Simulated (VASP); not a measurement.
# Mg2NCl (P-1) in VASP: single point with PBE

Aim: the single point of Mg2NCl with PBE.

Program: VASP 6.6.1. These are calculated values, not measurements. Logs are shortened: lines on timing, memory, paths and dates and some standing lists are left out, and cuts for length are marked.

### Step 1. The cell of the first run

The typed cell holds 4 atoms: a = 6.311 Å, b = 6.292 Å, c = 6.302 Å, α = 30.07°, β = 31.04°, γ = 30.56°.

### Step 2. Single point, PBE (strain +0.0375 x Voigt [0, 0, 0, 0, 0, 1])

The input, INCAR:

```
PREC = Accurate
ENCUT = 520
EDIFF = 1E-6
ISMEAR = 0
SIGMA = 0.05
LREAL = False
LASPH = True
NELM = 100
ALGO = Normal
ISIF = 2
LWAVE = False
LCHARG = False
GGA = PE
NBANDS = 16
```

The input, KPOINTS:

```
Automatic mesh
0
Gamma
  9 9 9
```

The input, POSCAR:

```
Mg2NCl
1.0
    1.6786438596      0.9899238169      6.0029770000
   -1.6426893726      0.9276488188      6.0029770000
   -0.0359544869     -1.9175726357      6.0029770000
Mg N Cl
2 1 1
Direct
    0.2228150000      0.2228150000      0.2228150000
    0.7771850000      0.7771850000      0.7771850000
    0.5000000000      0.5000000000      0.5000000000
    0.0000000000      0.0000000000      0.0000000000
```

Potentials or basis: VASP PAW PBE potentials, release 64 (Mg, N, Cl).

Launch:

```bash
cat potpaw_PBE.64/Mg/POTCAR potpaw_PBE.64/N/POTCAR potpaw_PBE.64/Cl/POTCAR > POTCAR
mpirun -np 1 vasp_std > vasp.out
```

OUTCAR:

```text
PREC = Accurate
   ENCUT = 520
   EDIFF = 1E-6
   ISMEAR = 0
   LREAL = False
   LASPH = True
   NELM = 100
   ISIF = 2
   GGA = PE

 ion  position               nearest neighbor table
   1  0.223  0.223  0.223-   3 2.14   3 2.17   3 2.20   4 2.74   4 2.76   2 2.77   4 2.79   2 2.79
                             2 2.81
   2  0.777  0.777  0.777-   3 2.14   3 2.17   3 2.20   4 2.74   4 2.76   1 2.77   4 2.79   1 2.79
                             1 2.81
   3  0.500  0.500  0.500-   1 2.14   2 2.14   2 2.17   1 2.17   1 2.20   2 2.20
   4  0.000  0.000  0.000-   2 2.74   1 2.74   1 2.76   2 2.76   2 2.79   1 2.79

  LATTYP: Found a triclinic cell.
 ALAT       =     3.3219170090
 B/A-ratio  =     1.0161026224
 C/A-ratio  =     1.8942169338
 COS(alpha) =     0.0056223866
 COS(beta)  =     0.2582483971
 COS(gamma) =     0.5240263410

  Lattice vectors:

 A1 = (  -3.3213332322,  -0.0622749981,   0.0000000000)
 A2 = (  -1.7145983465,  -2.9074964526,   0.0000000000)
 A3 = (  -1.6426893726,   0.9276488188,   6.0029770000)

Analysis of symmetry for initial positions (statically):
=====================================================================
 Subroutine PRICEL returns:
 Original cell was already a primitive cell.

 Routine SETGRP: Setting up the symmetry group for a
 triclinic supercell.

 Subroutine GETGRP returns: Found  2 space group operations
 (whereof  2 operations were pure point group operations)
 out of a pool of  2 trial point group operations.

The static configuration has the point symmetry S_2 .

Analysis of symmetry for dynamics (positions and initial velocities):
=====================================================================
 Subroutine PRICEL returns:
 Original cell was already a primitive cell.

 Routine SETGRP: Setting up the symmetry group for a
 triclinic supercell.

 Subroutine GETGRP returns: Found  2 space group operations
 (whereof  2 operations were pure point group operations)
 out of a pool of  2 trial point group operations.

The dynamic configuration has the point symmetry S_2 .

 Subroutine INISYM returns: Found  2 space group operations
 (whereof  2 operations are pure point group operations),
 and found     1 'primitive' translations

----------------------------------------------------------------------------------------

                                     Primitive cell

  volume of cell :      57.3284

  direct lattice vectors                    reciprocal lattice vectors
     1.678643860  0.989923817  6.002977000     0.297929323  0.168244702  0.055528004
    -1.642689373  0.927648819  6.002977000    -0.304450273  0.179539320  0.055528004
    -0.035954487 -1.917572636  6.002977000     0.006520950 -0.347784022  0.055528004

  length of vectors
     6.311380771  6.292431451  6.301913233     0.346628794  0.357781631  0.352249355

  position of ions in fractional coordinates (direct lattice)
     0.222815000  0.222815000  0.222815000
     0.777185000  0.777185000  0.777185000
     0.500000000  0.500000000  0.500000000
     0.000000000  0.000000000  0.000000000

  ion indices of the primitive-cell ions
   primitive index   ion index
                 1           1
                 2           2
                 3           3
                 4           4

----------------------------------------------------------------------------------------

 KPOINTS: Automatic mesh

Automatic generation of k-mesh.
 Grid dimensions read from file:
 generate k-points for:    9    9    9

 Generating k-lattice:

  Cartesian coordinates                     Fractional coordinates (reciprocal lattice)
     0.033103258  0.018693856  0.006169778     0.111111111  0.000000000 -0.000000000
    -0.033827808  0.019948813  0.006169778    -0.000000000  0.111111111  0.000000000
     0.000724550 -0.038642669  0.006169778    -0.000000000 -0.000000000  0.111111111

  Length of vectors
     0.038514310  0.039753515  0.039138817

  Shift w.r.t. Gamma in fractional coordinates (k-lattice)
     0.000000000  0.000000000  0.000000000

 Subroutine IBZKPT returns following result:
 ===========================================

 Found    365 irreducible k-points:

 Following reciprocal coordinates:
            Coordinates               Weight
  0.000000  0.000000  0.000000      1.000000
  0.111111  0.000000  0.000000      2.000000
  0.222222  0.000000  0.000000      2.000000
  0.333333 -0.000000  0.000000      2.000000
  0.444444  0.000000  0.000000      2.000000
  0.000000  0.111111  0.000000      2.000000
[... 16 lines left out ...]
 -0.111111  0.222222 -0.000000      2.000000
 -0.000000  0.333333  0.000000      2.000000
 [... further k-points ...]
   k-points           NKPTS =    365   k-points in BZ     NKDIM =    365   number of bands    NBANDS=     16
   number of dos      NEDOS =    301   number of ions     NIONS =      4
   total plane-waves  NPLWV = 110592
   dimension x,y,z NGX =    48 NGY =   48 NGZ =   48
   dimension x,y,z NGXF=    96 NGYF=   96 NGZF=   96
   ions per type =               2   1   1
   NGX,Y,Z   is equivalent  to a cutoff of  12.64, 12.68, 12.66 a.u.
   NGXF,Y,Z  is equivalent  to a cutoff of  25.29, 25.36, 25.33 a.u.
 SYSTEM =  unknown system
   PREC   = accura    normal or accurate (medium, high low for compatibility)
   ISTART =      0    job   : 0-new  1-cont  2-samecut
   ICHARG =      2    charge: 1-file 2-atom 10-const
   ISPIN  =      1    spin polarized calculation?
   LNONCOLLINEAR =      F non collinear calculations
   LSORBIT =      F    spin-orbit coupling
   LASPH  =      T    aspherical Exc in radial PAW
   ENCUT  =  520.0 eV  38.22 Ry    6.18 a.u.  11.73 11.70 11.72*2*pi/ulx,y,z
   NELM   =    100;   NELMIN=  2; NELMDL= -5     # of ELM steps
   EDIFF  = 0.1E-05   stopping-criterion for ELM
   LREAL  =      F    real-space projection
   EDIFFG = 0.1E-04   stopping-criterion for IOM
   NSW    =      0    number of steps for IOM
   IBRION =     -1    ionic relax: 0-MD 1-quasi-New 2-CG
   NFREE  =      0    steps in history (QN), initial steepest desc. (CG)
   ISIF   =      2    stress and relaxation
   ISYM   =      2    0-nonsym 1-usesym 2-fastsym
   POTIM  = 0.5000    time-step for ionic-motion
   TEBEG  =    0.0;   TEEND  =   0.0 temperature during run
   PSTRESS=    0.0 pullay stress
   NELECT =      16.0000    total number of electrons
   NUPDOWN=      -1.0000    fix difference up-down
   EMIN   =  10.00;   EMAX   =-10.00  energy-range for DOS
   EFERMI =   0.00;   METHOD = LEGACY
   ISMEAR =     0;   SIGMA  =   0.05  broadening in eV -4-tet -1-fermi 0-gaus
   EFERMI_NEDOS =   21; number of points for ismear=-14 and -15
   IALGO  =     38    algorithm
   IMIX   =      4    mixing-type and parameters
     AMIX     =   0.40;   BMIX     =  1.00
     AMIX_MAG =   1.60;   BMIX_MAG =  1.00
  volume/ion in A,a.u.               =      14.33        96.72
  Fermi-wavevector in a.u.,A,eV,Ry     =   1.069855  2.021733 15.573094  1.144590
  Thomas-Fermi vector in A             =   2.205547
   LORBIT       =      0    0 simple, 1 ext, 2 COOP (PROOUT), +10 PAW based schemes
   GGA     = PE    functional components
   LHFCALC =     F    Hartree Fock is set to
   AEXX    =    0.0000 exact exchange contribution
   IVDW    =     0    specifies the selected vdW correction
   LEPSILON=     F    determine dielectric tensor
   LRPA    =     F    only Hartree local field effects (RPA)
 non-spin polarized calculation
 Gauss-broadening in eV      SIGMA  =   0.05
  energy-cutoff  :      520.00
  volume of cell :       57.33
 maximum number of plane-waves:      1563
   NGX = 23   NGY = 23   NGZ = 23

 number of electron      16.0000000 magnetization

 Free energy of the ion-electron system (eV)
  ---------------------------------------------------
  ext. energy  EPLUGINS =         0.00000000
  ---------------------------------------------------
  free energy    TOTEN  =       -17.78455950 eV

  energy without entropy =      -17.78455950  energy(sigma->0) =      -17.78455950

 E-fermi :   4.4277     XC(G=0):  -9.9230

 val. band max:        4.1393900487   @ k =   0.0000   0.0000   0.0000
 cond. band min:       6.2364539673   @ k =   0.0000   0.0000   0.0000
 fundamental gap:      2.0970639186
 Fermi energy:         4.4277064681

 k-point     1 :       0.0000    0.0000    0.0000
  band No.  band energies     occupation
      1     -12.4826      2.00000
      2      -8.6950      2.00000
      3      -2.2354      2.00000
      4       1.5683      2.00000
      5       1.7537      2.00000
      6       3.0218      2.00000
[... 8 lines left out ...]
     15      14.0376      0.00000
     16      14.6542      0.00000

 k-point     2 :       0.1111    0.0000    0.0000
  band No.  band energies     occupation
      1     -12.3973      2.00000
      2      -8.6090      2.00000
      3      -2.0913      2.00000
      4       1.0164      2.00000
      5       1.6531      2.00000
      6       3.0038      2.00000
[... 8 lines left out ...]
     15      14.0989      0.00000
     16      14.7547      0.00000

 k-point     3 :       0.2222    0.0000    0.0000
  band No.  band energies     occupation
      1     -12.1687      2.00000
      2      -8.3769      2.00000
      3      -1.6925      2.00000
      4      -0.1430      2.00000
      5       1.4309      2.00000
      6       1.9664      2.00000
[... 8 lines left out ...]
     15      14.3715      0.00000
     16      15.2648      0.00000

 k-point     4 :       0.3333   -0.0000    0.0000
  band No.  band energies     occupation
      1     -11.8831      2.00000
      2      -8.0820      2.00000
      3      -1.3118      2.00000
      4      -1.0740      2.00000
      5       0.8477      2.00000
      6       1.1995      2.00000
[... 8 lines left out ...]
     15      14.1836      0.00000
     16      16.0468      0.00000

 k-point     5 :       0.4444    0.0000    0.0000
  band No.  band energies     occupation
      1     -11.6782      2.00000
      2      -7.8669      2.00000
      3      -1.9076      2.00000
      4      -0.6779      2.00000
      5       0.1812      2.00000
      6       1.0581      2.00000
[... 8 lines left out ...]
     15      14.0039      0.00000
     16      16.5727      0.00000

 k-point     6 :       0.0000    0.1111    0.0000
  band No.  band energies     occupation
      1     -12.3874      2.00000
      2      -8.6007      2.00000
      3      -2.0806      2.00000
      4       1.1527      2.00000
      5       1.4701      2.00000
      6       2.9940      2.00000
[... 8 lines left out ...]
     15      13.7042      0.00000
     16      14.2089      0.00000
[... 267 lines left out ...]
 k-point    21 :      -0.3333    0.2222    0.0000
  band No.  band energies     occupation
      1     -11.5547      2.00000
      2      -7.7308      2.00000
      3      -1.5597      2.00000
      4      -0.6286      2.00000
      5      -0.2738      2.00000
      6       0.6722      2.00000
[... 8 lines left out ...]
     15      15.0370      0.00000
     16      15.4269      0.00000

 k-point    22 :      -0.2222    0.2222    0.0000
  band No.  band energies     occupation
      1     -11.7082      2.00000
      2      -7.8957      2.00000
      3      -1.2646      2.00000
      4      -0.9041      2.00000
      5       0.1815      2.00000
      6       0.9193      2.00000
[... 8 lines left out ...]
     15      14.4274      0.00000
     16      15.1056      0.00000

 k-point    23 :      -0.1111    0.2222   -0.0000
  band No.  band energies     occupation
      1     -11.9380      2.00000
      2      -8.1397      2.00000
      3      -1.3314      2.00000
      4      -0.6997      2.00000
      5       0.8005      2.00000
      6       1.4671      2.00000
[... 8 lines left out ...]
     15      14.2997      0.00000
     16      15.0662      0.00000

 k-point    24 :      -0.0000    0.3333    0.0000
  band No.  band energies     occupation
      1     -11.8098      2.00000
      2      -8.0192      2.00000
      3      -1.1962      2.00000
      4      -1.0572      2.00000
      5       0.8986      2.00000
      6       1.0095      2.00000
[... 8 lines left out ...]
     15      13.6498      0.00000
     16      15.7119      0.00000

 [... further k-points ...]
[... 5 lines left out ...]
  --------------------------------------------------------------------------------------
  -------------------------------------------------------------------------------------
  Total       -0.1333700     -0.0721869     -0.1147731     -1.0820268      0.0218239      0.1972689
  in kB       -3.7273427     -2.0174347     -3.2076066    -30.2398130      0.6099210      5.5131479
  external PRESSURE =      -2.9841280 kB  Pullay stress =       0.0000000 kB

 VOLUME and BASIS-vectors are now :
 -----------------------------------------------------------------------------
  energy-cutoff  :      520.00
  volume of cell :       57.33
      direct lattice vectors                 reciprocal lattice vectors
     1.678643860  0.989923817  6.002977000     0.297929323  0.168244702  0.055528004
    -1.642689373  0.927648819  6.002977000    -0.304450273  0.179539320  0.055528004
    -0.035954487 -1.917572636  6.002977000     0.006520950 -0.347784022  0.055528004

 POSITION                                       TOTAL-FORCE (eV/Angst)
 -----------------------------------------------------------------------------------
      0.00000      0.00000      4.01266         0.029175      0.008760     -0.049461
      0.00000      0.00000     13.99627        -0.029175     -0.008760      0.049461
      0.00000      0.00000      9.00447        -0.000000      0.000000     -0.000000
      0.00000      0.00000      0.00000        -0.000000      0.000000      0.000000
 -----------------------------------------------------------------------------------
    total drift:                                0.000000     -0.000000     -0.000000

  FREE ENERGIE OF THE ION-ELECTRON SYSTEM (eV)
  ---------------------------------------------------
  free  energy   TOTEN  =       -17.7845594986 eV

  energy  without entropy=      -17.7845594986  energy(sigma->0) =      -17.78455950
```

Wall time 7 min (1 thread of Intel Xeon 6975P-C (Granite Rapids), shared host); peak memory 0.58 GiB.

What came out:

* Free energy: -17.7846 eV
* Pressure: -0.3 GPa
* Largest force: 0.058 eV/Å
* Band gap on the k mesh: 2.10 eV

Forces in eV/Å, atoms in the order of the input:
```
Mg   0.029  0.009 -0.049
Mg  -0.029 -0.009  0.049
N    0.000  0.000  0.000
Cl   0.000  0.000  0.000
```

Levels at points of the mesh, in eV from the valence-band top:
```
           k point  band 6  band 7  band 8  band 9  band 10  band 11
(0.00, 0.00, 0.00)   -1.12   -0.19    0.00    2.10     5.23     8.23
```

Caveat: the cell differs from its parent crystal (strain +0.0375 x Voigt [0, 0, 0, 0, 0, 1]).
